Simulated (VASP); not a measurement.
# Na (Fm-3m) in VASP: notebook

The runs below take Na through single point, relaxation of cell and atoms, with PBE+D3(BJ).

All numbers are computed with VASP 6.6.1; they aren't measurements. Logs are shortened: lines on timing, memory, paths and dates and some standing lists are left out, and cuts for length are marked.

## (1) The cell of the first run

It takes space group Fm-3m (No. 225, cubic). The conventional cell has a = 4.988 Å, b = 4.988 Å, c = 4.988 Å, α = 90.00°, β = 90.00°, γ = 90.00°. Na (site symmetry m-3m) has 12 Na at 3.53 Å within 4.6 Å.

This isn't the form of Na at room conditions, which is bcc.

## (2) Single point, PBE+D3(BJ)

The input, INCAR:

```
  PREC = Accurate
  ENCUT = 520
  EDIFF = 1E-6
  ISMEAR = 0
  SIGMA = 0.1
  LREAL = False
  LASPH = True
  NELM = 100
  ALGO = Normal
  ISIF = 2
  LWAVE = False
  LCHARG = False
  GGA = PE
  IVDW = 12
  NBANDS = 10
```

The input, KPOINTS:

```
Automatic mesh
0
Gamma
  6 6 6
```

The input, POSCAR:

```
Na
1.0
    0.0000000000      2.4940458128      2.4940458128
    2.4940458128      0.0000000000      2.4940458128
    2.4940458128      2.4940458128      0.0000000000
Na
1
Direct
    0.0000000000      0.0000000000      0.0000000000
```

Potentials or basis: VASP PAW PBE potentials, release 64 (Na_pv).

Started as:

```bash
cat potpaw_PBE.64/Na_pv/POTCAR > POTCAR
mpirun -np 1 vasp_std > vasp.out
```

OUTCAR:

```text
PREC = Accurate
   ENCUT = 520
   EDIFF = 1E-6
   ISMEAR = 0
   LREAL = False
   LASPH = True
   NELM = 100
   ISIF = 2
   GGA = PE
   IVDW = 12
 IVDW          = 12

 ion  position               nearest neighbor table
   1  0.000  0.000  0.000-

  LATTYP: Found a face centered cubic cell.
 ALAT       =     4.9880916256

  Lattice vectors:

 A1 = (   0.0000000000,   2.4940458128,   2.4940458128)
 A2 = (   2.4940458128,   0.0000000000,   2.4940458128)
 A3 = (   2.4940458128,   2.4940458128,   0.0000000000)

Analysis of symmetry for initial positions (statically):
=====================================================================
 Subroutine PRICEL returns:
 Original cell was already a primitive cell.

 Routine SETGRP: Setting up the symmetry group for a
 face centered cubic supercell.

 Subroutine GETGRP returns: Found 48 space group operations
 (whereof 48 operations were pure point group operations)
 out of a pool of 48 trial point group operations.

The static configuration has the point symmetry O_h .

Analysis of symmetry for dynamics (positions and initial velocities):
=====================================================================
 Subroutine PRICEL returns:
 Original cell was already a primitive cell.

 Routine SETGRP: Setting up the symmetry group for a
 face centered cubic supercell.

 Subroutine GETGRP returns: Found 48 space group operations
 (whereof 48 operations were pure point group operations)
 out of a pool of 48 trial point group operations.

The dynamic configuration has the point symmetry O_h .

 Subroutine INISYM returns: Found 48 space group operations
 (whereof 48 operations are pure point group operations),
 and found     1 'primitive' translations

----------------------------------------------------------------------------------------

                                     Primitive cell

  volume of cell :      31.0272

  direct lattice vectors                    reciprocal lattice vectors
     0.000000000  2.494045813  2.494045813    -0.200477472  0.200477472  0.200477472
     2.494045813  0.000000000  2.494045813     0.200477472 -0.200477472  0.200477472
     2.494045813  2.494045813  0.000000000     0.200477472  0.200477472 -0.200477472

  length of vectors
     3.527113414  3.527113414  3.527113414     0.347237168  0.347237168  0.347237168

  position of ions in fractional coordinates (direct lattice)
     0.000000000  0.000000000  0.000000000

  ion indices of the primitive-cell ions
   primitive index   ion index
                 1           1

----------------------------------------------------------------------------------------

 KPOINTS: Automatic mesh

Automatic generation of k-mesh.
 Grid dimensions read from file:
 generate k-points for:    6    6    6

 Generating k-lattice:

  Cartesian coordinates                     Fractional coordinates (reciprocal lattice)
    -0.033412912  0.033412912  0.033412912     0.166666667  0.000000000  0.000000000
     0.033412912 -0.033412912  0.033412912     0.000000000  0.166666667  0.000000000
     0.033412912  0.033412912 -0.033412912     0.000000000  0.000000000  0.166666667

  Length of vectors
     0.057872861  0.057872861  0.057872861

  Shift w.r.t. Gamma in fractional coordinates (k-lattice)
     0.000000000  0.000000000  0.000000000

 Subroutine IBZKPT returns following result:
 ===========================================

 Found     16 irreducible k-points:

 Following reciprocal coordinates:
            Coordinates               Weight
  0.000000  0.000000  0.000000      1.000000
  0.166667  0.000000  0.000000      8.000000
  0.333333  0.000000  0.000000      8.000000
  0.500000  0.000000  0.000000      4.000000
  0.166667  0.166667  0.000000      6.000000
  0.333333  0.166667  0.000000     24.000000
[... 8 lines left out ...]
 -0.333333  0.333333  0.166667     24.000000
 -0.333333  0.500000  0.166667     12.000000
   k-points           NKPTS =     16   k-points in BZ     NKDIM =     16   number of bands    NBANDS=     10
   number of dos      NEDOS =    301   number of ions     NIONS =      1
   total plane-waves  NPLWV =  21952
   dimension x,y,z NGX =    28 NGY =   28 NGZ =   28
   dimension x,y,z NGXF=    56 NGYF=   56 NGZF=   56
   ions per type =               1
   NGX,Y,Z   is equivalent  to a cutoff of  13.20, 13.20, 13.20 a.u.
   NGXF,Y,Z  is equivalent  to a cutoff of  26.39, 26.39, 26.39 a.u.
 SYSTEM =  unknown system
   PREC   = accura    normal or accurate (medium, high low for compatibility)
   ISTART =      0    job   : 0-new  1-cont  2-samecut
   ICHARG =      2    charge: 1-file 2-atom 10-const
   ISPIN  =      1    spin polarized calculation?
   LNONCOLLINEAR =      F non collinear calculations
   LSORBIT =      F    spin-orbit coupling
   LASPH  =      T    aspherical Exc in radial PAW
   ENCUT  =  520.0 eV  38.22 Ry    6.18 a.u.   6.56  6.56  6.56*2*pi/ulx,y,z
   NELM   =    100;   NELMIN=  2; NELMDL= -5     # of ELM steps
   EDIFF  = 0.1E-05   stopping-criterion for ELM
   LREAL  =      F    real-space projection
   EDIFFG = 0.1E-04   stopping-criterion for IOM
   NSW    =      0    number of steps for IOM
   IBRION =     -1    ionic relax: 0-MD 1-quasi-New 2-CG
   NFREE  =      0    steps in history (QN), initial steepest desc. (CG)
   ISIF   =      2    stress and relaxation
   ISYM   =      2    0-nonsym 1-usesym 2-fastsym
   POTIM  = 0.5000    time-step for ionic-motion
   TEBEG  =    0.0;   TEEND  =   0.0 temperature during run
   PSTRESS=    0.0 pullay stress
   NELECT =       7.0000    total number of electrons
   NUPDOWN=      -1.0000    fix difference up-down
   EMIN   =  10.00;   EMAX   =-10.00  energy-range for DOS
   EFERMI =   0.00;   METHOD = LEGACY
   ISMEAR =     0;   SIGMA  =   0.10  broadening in eV -4-tet -1-fermi 0-gaus
   EFERMI_NEDOS =   21; number of points for ismear=-14 and -15
   IALGO  =     38    algorithm
   IMIX   =      4    mixing-type and parameters
     AMIX     =   0.40;   BMIX     =  1.00
     AMIX_MAG =   1.60;   BMIX_MAG =  1.00
  volume/ion in A,a.u.               =      31.03       209.38
  Fermi-wavevector in a.u.,A,eV,Ry     =   0.996613  1.883325 13.513808  0.993237
  Thomas-Fermi vector in A             =   2.128713
   LORBIT       =      0    0 simple, 1 ext, 2 COOP (PROOUT), +10 PAW based schemes
   GGA     = PE    functional components
   LHFCALC =     F    Hartree Fock is set to
   AEXX    =    0.0000 exact exchange contribution
   IVDW    =    12    specifies the selected vdW correction
   LEPSILON=     F    determine dielectric tensor
   LRPA    =     F    only Hartree local field effects (RPA)
 non-spin polarized calculation
 Gauss-broadening in eV      SIGMA  =   0.10
  energy-cutoff  :      520.00
  volume of cell :       31.03
 maximum number of plane-waves:       869
 NGX is ok and might be reduce to    28
   NGX = 13   NGY = 13   NGZ = 13

 number of electron       6.9999998 magnetization

 Free energy of the ion-electron system (eV)
  ---------------------------------------------------
  ext. energy  EPLUGINS =         0.00000000
  ---------------------------------------------------
  free energy    TOTEN  =        -1.26837393 eV

  energy without entropy =       -1.26383165  energy(sigma->0) =       -1.26610279

 E-fermi :   0.6470     XC(G=0):  -6.9854

 val. band max:        0.5893726477   @ k =   0.5000   0.3333   0.1667
 cond. band min:       1.2184797636   @ k =   0.5000   0.1667   0.0000
 fundamental gap:      0.6291071159
 Fermi energy:         0.6470157909

 k-point     1 :       0.0000    0.0000    0.0000
  band No.  band energies     occupation
      1     -23.8888      2.00000
      2     -23.8888      2.00000
      3     -23.8888      2.00000
      4      -2.7798      2.00000
      5      13.1100      0.00000
      6      13.1100      0.00000
      7      13.1100      0.00000
      8      14.3544      0.00000
      9      15.2572      0.00000
     10      15.2572      0.00000

 k-point     2 :       0.1667    0.0000    0.0000
  band No.  band energies     occupation
      1     -23.9053      2.00000
      2     -23.8909      2.00000
      3     -23.8909      2.00000
      4      -2.2572      2.00000
      5       9.1575      0.00000
      6      12.5568      0.00000
      7      12.5568      0.00000
      8      14.0489      0.00000
      9      15.9787      0.00000
     10      15.9787      0.00000

 k-point     3 :       0.3333    0.0000    0.0000
  band No.  band energies     occupation
      1     -23.9381      2.00000
      2     -23.8953      2.00000
      3     -23.8953      2.00000
      4      -0.7269      2.00000
      5       5.0895      0.00000
      6      12.0945      0.00000
      7      12.0945      0.00000
      8      13.3693      0.00000
      9      14.3824      0.00000
     10      14.3824      0.00000

 k-point     4 :       0.5000    0.0000    0.0000
  band No.  band energies     occupation
      1     -23.9544      2.00000
      2     -23.8975      2.00000
      3     -23.8975      2.00000
      4       1.4686      0.00000
      5       2.0456      0.00000
      6      12.0196      0.00000
      7      12.0197      0.00000
      8      13.2551      0.00000
      9      13.6666      0.00000
     10      13.6666      0.00000
[... 118 lines left out ...]
 k-point    14 :       0.5000    0.3333    0.1667
  band No.  band energies     occupation
      1     -23.9374      2.00000
      2     -23.9149      2.00000
      3     -23.9031      2.00000
      4       0.5894      1.58504
      5       5.8330      0.00000
      6       6.7155      0.00000
      7       8.8000      0.00000
      8      13.3028      0.00000
      9      15.2864      0.00000
     10      15.9454      0.00000

 k-point    15 :      -0.3333    0.3333    0.1667
  band No.  band energies     occupation
      1     -23.9393      2.00000
      2     -23.9228      2.00000
      3     -23.9068      2.00000
      4       2.6743      0.00000
      5       3.3139      0.00000
      6       6.3537      0.00000
      7       7.8541      0.00000
      8      14.4756      0.00000
      9      14.5481      0.00000
     10      18.0842      0.00000

 k-point    16 :      -0.3333    0.5000    0.1667
  band No.  band energies     occupation
      1     -23.9407      2.00000
      2     -23.9217      2.00000
      3     -23.9127      2.00000
      4       3.4629      0.00000
      5       3.9405      0.00000
      6       5.2290      0.00000
      7       6.9624      0.00000
      8      12.7186      0.00000
      9      14.6982      0.00000
     10      18.2878      0.00000

------------------------ aborting loop because EDIFF is reached ----------------------------------------

 Edisp (eV)   -0.18302

 E8    (eV) :    -0.0888

  FORCE on cell =-STRESS in cart. coord.  units (eV):
  Direction    XX          YY          ZZ          XY          YZ          ZX
  --------------------------------------------------------------------------------------
  -------------------------------------------------------------------------------------
  Total       0.18640     0.18640     0.18640    -0.00000     0.00000    -0.00000
  in kB       9.62518     9.62518     9.62518    -0.00000     0.00000    -0.00000
  external pressure =        9.63 kB  Pullay stress =        0.00 kB

 VOLUME and BASIS-vectors are now :
 -----------------------------------------------------------------------------
  energy-cutoff  :      520.00
  volume of cell :       31.03
      direct lattice vectors                 reciprocal lattice vectors
     0.000000000  2.494045813  2.494045813    -0.200477472  0.200477472  0.200477472
     2.494045813  0.000000000  2.494045813     0.200477472 -0.200477472  0.200477472
     2.494045813  2.494045813  0.000000000     0.200477472  0.200477472 -0.200477472

 POSITION                                       TOTAL-FORCE (eV/Angst)
 -----------------------------------------------------------------------------------
      0.00000      0.00000      0.00000         0.000000     -0.000000     -0.000000
 -----------------------------------------------------------------------------------
    total drift:                               -0.000000     -0.000000     -0.000000

  FREE ENERGIE OF THE ION-ELECTRON SYSTEM (eV)
  ---------------------------------------------------
  free  energy   TOTEN  =        -1.4513965008 eV

  energy  without entropy=       -1.4468542169  energy(sigma->0) =       -1.44912536
```

Run time: 3.2 s. Hardware: 1 thread of AMD EPYC 7R13 (Zen 3), shared host; peak memory 0.12 GiB.

Results:

- Free energy: -1.4514 eV
- Pressure: 1.0 GPa
- Band gap on the k mesh: zero (an odd number of electrons rules out a gap without spin polarisation)
- Dispersion energy per atom: -0.183 eV

Caveat: the k points lie up to 0.36 Å⁻¹ apart, too coarse for converged energies and pressures of a metal.

## (3) Single point, PBE+D3(BJ)

This run uses another cell than the first one, of 33.74 Å³/atom.

The input, INCAR:

```
SYSTEM = Na
PREC = Accurate
ENCUT = 520
EDIFF = 1E-7
ISMEAR = 0
SIGMA = 0.1
LREAL = .False.
LASPH = .True.
NELM = 60
ALGO = Normal
ISIF = 2
LWAVE = .False.
LCHARG = .False.
GGA = PE
IVDW = 12
NBANDS = 10
```

The input, KPOINTS:

```
regular mesh
0
Gamma
  14 14 14
  0 0 0
```

The input, POSCAR:

```
Na
1.0
    0.0000000000      2.5648052077      2.5648052077
    2.5648052077      0.0000000000      2.5648052077
    2.5648052077      2.5648052077      0.0000000000
Na
1
Direct
    0.0000000000      0.0000000000      0.0000000000
```

Potentials or basis: VASP PAW PBE potentials, release 64 (Na_pv).

Started as:

```bash
cat potpaw_PBE.64/Na_pv/POTCAR > POTCAR
mpirun -np 1 vasp_std > vasp.out
```

Wall time 15 s (1 thread of AMD EPYC 7R13 (Zen 3), shared host); peak memory 0.14 GiB.

Results (log left out):

```
Free energy                : -1.4744 eV
Pressure                   : 0.0 GPa
Band gap on the k mesh     : zero (an odd number of electrons rules out a gap without spin polarisation)
Dispersion energy per atom : -0.168 eV
```

Levels at points of the mesh, in eV from the Fermi level:
| k point | band 1 | band 2 | band 3 | band 4 | band 5 | band 6 | band 7 | band 8 |
| --- | --- | --- | --- | --- | --- | --- | --- | --- |
| (0.00, 0.00, 0.00) | -24.82 | -24.82 | -24.82 | -3.47 | 11.68 | 11.68 | 11.68 | 12.86 |
| (0.50, 0.00, 0.00) | -24.87 | -24.83 | -24.83 | 0.57 | 1.07 | 10.66 | 10.66 | 11.81 |
| (0.50, 0.50, 0.00) | -24.87 | -24.84 | -24.84 | 1.89 | 2.45 | 6.55 | 7.63 | 7.63 |

## (4) Relaxation of cell and atoms, PBE+D3(BJ)

This run uses another cell than the first one, of 33.74 Å³/atom.

The input, INCAR:

```
SYSTEM = Na
PREC = Accurate
ENCUT = 600
EDIFF = 1E-6
ISMEAR = 0
SIGMA = 0.1
LREAL = .False.
LASPH = .True.
NELM = 100
ALGO = Normal
ISIF = 3
LWAVE = .False.
LCHARG = .False.
GGA = PE
IVDW = 12
IBRION = 2
NSW = 80
EDIFFG = -0.01
```

KPOINTS is that of step 3.

POSCAR is that of step 3.

Started as:

```bash
cat potpaw_PBE.64/Na_pv/POTCAR > POTCAR
mpirun -np 1 vasp_std > vasp.out
```

It took 12 s on 1 thread of AMD EPYC 7R13 (Zen 3), shared host; peak memory 0.15 GiB.

Results (log left out):

```yaml
Free_energy: -1.4744 eV
Pressure_after_relaxing: 0.0 GPa
Band_gap_on_the_k_mesh: zero (an odd number of electrons rules out a gap without spin polarisation)
Dispersion_energy_per_atom: -0.168 eV
```

Final structure:
```
CELL_PARAMETERS angstrom
0.00000 2.56481 2.56481
2.56481 0.00000 2.56481
2.56481 2.56481 0.00000
ATOMIC_POSITIONS crystal
Na 0.00000 0.00000 0.00000
```

Levels at points of the mesh, in eV from the Fermi level:
```
           k point  band 1  band 2  band 3  band 4  band 5  band 6  band 7
(0.00, 0.00, 0.00)  -24.82  -24.82  -24.82   -3.47   11.68   11.68   11.68
(0.50, 0.00, 0.00)  -24.87  -24.83  -24.83    0.57    1.07   10.66   10.66
(0.50, 0.50, 0.00)  -24.87  -24.84  -24.84    1.89    2.45    6.55    7.63
```

Caveat: the relaxation stopped at its first step, so nothing moved.

## (5) Overview

| task | cell | k mesh | cutoff (eV) | gap on the mesh (eV) | pressure (GPa) |
| --- | --- | --- | --- | --- | --- |
| single point | a = 3.527 Å, angles 60.0°, 1 atom | 6 × 6 × 6 | 520 | none | 1.0 |
| single point | a = 3.627 Å, angles 60.0°, 1 atom | 14 × 14 × 14 | 520 | none | 0.0 |
| relaxation of cell and atoms | relaxed from a = 3.627 Å, angles 60.0°, 1 atom | 14 × 14 × 14 | 600 | none | 0.0 |

Alike in all rows: level PBE+D3(BJ); potentials or basis VASP PAW PBE potentials, release 64 (Na_pv); no spin polarisation; smearing gaussian 0.1 eV.

Caveats: some runs use coarse meshes; the relaxation stopped at its first step, so nothing moved (at least some runs).

Total energies depend on the potentials used, so only differences within one code and one set of settings carry meaning.
